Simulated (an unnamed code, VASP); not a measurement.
**Ni in VASP and in the unnamed code**

INCAR

```
PREC = Accurate
ENCUT = 520
EDIFF = 1E-8
ISMEAR = -1
SIGMA = 0.05
LREAL = False
LASPH = True
NELM = 150
ALGO = Normal
ISIF = 2
LWAVE = False
LCHARG = False
ISPIN = 2
MAGMOM = 1.5
LORBIT = 11
LMAXMIX = 4
GGA = CA
LEFG = True
NBANDS = 15
```

File KPOINTS:

```
regular mesh
0
Gamma
  20 20 20
```

Contents of POSCAR:

```
Ni
1.0
    0.0000000000      1.7440558547      1.7440558547
    1.7440558547      0.0000000000      1.7440558547
    1.7440558547      1.7440558547      0.0000000000
Ni
1
Direct
    0.0000000000      0.0000000000      0.0000000000
```

Input for the unnamed code:

```yaml
crystal:
  lattice:
    - [0.0, 1.7440558547, 1.7440558547]
    - [1.7440558547, 0.0, 1.7440558547]
    - [1.7440558547, 1.7440558547, 0.0]
  atoms:
    - { symbol: Ni, position: [0.0, 0.0, 0.0], spin: 1.5 }
magnetization:
  spin_polarized: true
kpoints:
  mp_grid: { grid: [20, 20, 20] }
scf:
  occupations: { method: fermi_dirac, width: 0.05 }
hamiltonian:
  xc: lda
  pseudopotentials: { kind: all_electron, datasets: crystal }
output:
  forces: true
  stress: true
  eigenvalues: true
  efg: { contact_densities: true }
```

Change from the starting cell: volume scaled by 0.96, crystal datasets.

Alike in both runs: task electric field gradients; functional LDA; k mesh 20 × 20 × 20; occupations fermi-dirac, width 0.05 eV; collinear spin.

|  | VASP | unnamed code |
| --- | --- | --- |
| version | VASP 6.6.1 | unnamed code |
| potentials or method | VASP PAW LDA potentials, release 64 (Ni), cutoff 520 eV | all-electron PAW with datasets made for the crystal, scalar-relativistic |

The unnamed code gave:

| Property | Result |
| --- | --- |
| pressure (GPa) | -12.5 |
| net moment per atom (μB) | 0.62 |
| size of the moment on the site where the two differ most (μB) | 0.65 |

Q: Estimate VASP's values.

A: Pressure (GPa): -12.3; net moment per atom (μB): 0.60; size of the moment on the site where the two differ most (μB): 0.61.

LDA's correlation is that of Perdew and Zunger in VASP and of Perdew and Wang (1992) in the unnamed code. Site moments also hang on the region over which each program counts them. The unnamed code ran all-electron here, and VASP with PAW potentials. The unnamed code's warnings: printed levels off.

Run times:

- unnamed code: 25 s of wall time on 1 thread of an Intel Xeon Platinum 8488C (Sapphire Rapids), started by `dft run input.yaml --threads 1 --pin off --max-ram 3072MiB --backend cpu --events-out ev --progress --plain --runs-dir out`.

Each run was timed once on a shared host, so it is rough. A time includes anything else that the run computed. The unnamed code was a development build. These times show the scale of the cost.
